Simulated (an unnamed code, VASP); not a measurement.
**One calculation of Yb, two programs**

```
Yb
1.0
     3.87990    0.00000    0.00000
    -1.93995    3.36009    0.00000
     0.00000    0.00000    6.38590
Yb
2
Direct
  0.33333 0.66667 0.25000
  0.66667 0.33333 0.75000
```

Change from the starting cell: parallel moments scaled by 0.03, plain SCF.

Alike in both runs: task single point; functional LDA; k mesh 7 × 7 × 4; occupations fermi-dirac, width 0.1 eV; collinear spin; Hubbard terms Yb f U = 5.6 eV.

```csv
,VASP,unnamed code
version,VASP 6.6.1,unnamed code
potentials or method,"VASP PAW PBE potentials, release 64 (Yb)","PAW, plane waves, scalar-relativistic"
plane-wave cutoff (eV),520,420
valence electrons in the cell,48,48
```

|  | VASP | unnamed code | unnamed code less VASP |
| --- | --- | --- | --- |
| pressure (GPa) | -3.1 | -2.7 | +0.37 |
| traceless stress, the component that is largest in VASP (GPa) | 0.08 | 0.06 | -0.020 |
| net moment per atom (μB) | 0.00 | 0.00 | 0.000 |

VASP's potentials were made for PBE, not for LDA. LDA's correlation is that of Perdew and Zunger in VASP and of Perdew and Wang (1992) in the unnamed code. The programs project onto different local orbitals, so the same U acts differently, and such runs can settle in different states. The unnamed code's warnings: filled band counts differ across k points, seeded moment not kept.

Spin-orbit coupling is off throughout.
